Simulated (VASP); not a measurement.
Wanted: the native input for a VASP 6.6.1 run.

* Task: single point
* Functional: PBE
* Potentials or basis: VASP PAW PBE potentials, release 64 (Co, Ti_sv)
* Cutoff: 520 eV
* k mesh: 9 × 9 × 9
* Occupations: gaussian, width 0.012 eV
* Spin: collinear spin, ferromagnetic start
* Starting moments: [2.0, 1.0] μB
* Dipole correction: no
* Further INCAR settings: ALGO = Normal; EDIFF = 1e-07; NBANDS = 22

The structure of TiCo lies in POSCAR:

```
TiCo
1.0
    2.9861109900      0.0000000000      0.0000000000
    0.0000000000      2.9861109900      0.0000000000
    0.0000000000      0.0000000000      2.9861109900
Co Ti
1 1
Direct
    0.5000000000      0.5000000000      0.5000000000
    0.0000000000      0.0000000000      0.0000000000
```

The input as run:

INCAR

```
SYSTEM = TiCo
PREC = Accurate ; ENCUT = 520
EDIFF = 1E-7 ; ISMEAR = 0
SIGMA = 0.012 ; LREAL = .False.
LASPH = .True. ; NELM = 150
ALGO = Normal ; ISIF = 2
LWAVE = .False. ; LCHARG = .False.
ISPIN = 2 ; MAGMOM = 2 1
LORBIT = 11 ; LMAXMIX = 4
GGA = PE ; NBANDS = 22
```

KPOINTS

```
regular mesh
0
Gamma
  9 9 9
  0 0 0
```

Potentials or basis: VASP PAW PBE potentials, release 64 (Co, Ti_sv).

Run with:

```console
$ cat potpaw_PBE.64/Co/POTCAR potpaw_PBE.64/Ti_sv/POTCAR > POTCAR
$ mpirun -np 1 vasp_std > vasp.out
```

It gave:

- Pressure: -0.9 GPa
- Net moment: 0.84 μB per cell
- Site moments: Co +0.92; Ti -0.03 μB
- Valence electrons inside the program's atomic spheres: Co 8.29; Ti 10.29

Run time: 26 s on 1 thread of Intel(R) Xeon(R) Platinum 8488C (Sapphire Rapids), with other jobs on the host, peak memory 0.16 GiB.
